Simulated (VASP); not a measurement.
The system is OsBrCl, a slab with vacuum.

```
CELL_PARAMETERS angstrom
3.71603 0.00000 0.00000
-1.85802 3.21818 0.00000
0.00000 0.00000 29.90623
ATOMIC_POSITIONS crystal
Os 0.00000 0.00000 0.30167
Cl 0.33333 0.66667 0.34185
Br 0.66667 0.33333 0.25930
```

Base run:

```yaml
Program: VASP 6.6.1
Functional: PBE
Potentials_or_basis: VASP PAW PBE potentials, release 64 (Os, Cl, Br)
Cutoff: 520 eV
k_mesh: 12 × 12 × 1
Occupations: fermi-dirac, width 0.02 eV
Spin: no spin polarisation
```

Its results: band gap on the k mesh 1.29 eV; largest force 0.058 eV/Å.

Q: The run is repeated on the same cell with these changes: functional from PBE to r2SCAN; occupations from fermi-dirac, width 0.02 eV to gaussian, width 0.01 eV. What comes out?

A: Band gap on the k mesh 1.74 eV; largest force 0.079 eV/Å.

Caveats: spin-orbit coupling is left out, which moves the levels of the heavy elements; the PAW data sets were made with another functional, which shifts forces and pressure a little (at least some runs).

A k mesh can miss the band edges.

Wall times with 3 atoms in the input: PBE single point, 2 min; r2SCAN single point, 7.9 min. They ran on one MPI rank of Intel Xeon 6975P-C (Granite Rapids). Launch command: `mpirun -np 1 vasp_std > vasp.out`. Each time covers all that its run computed. The hosts were shared with other jobs.
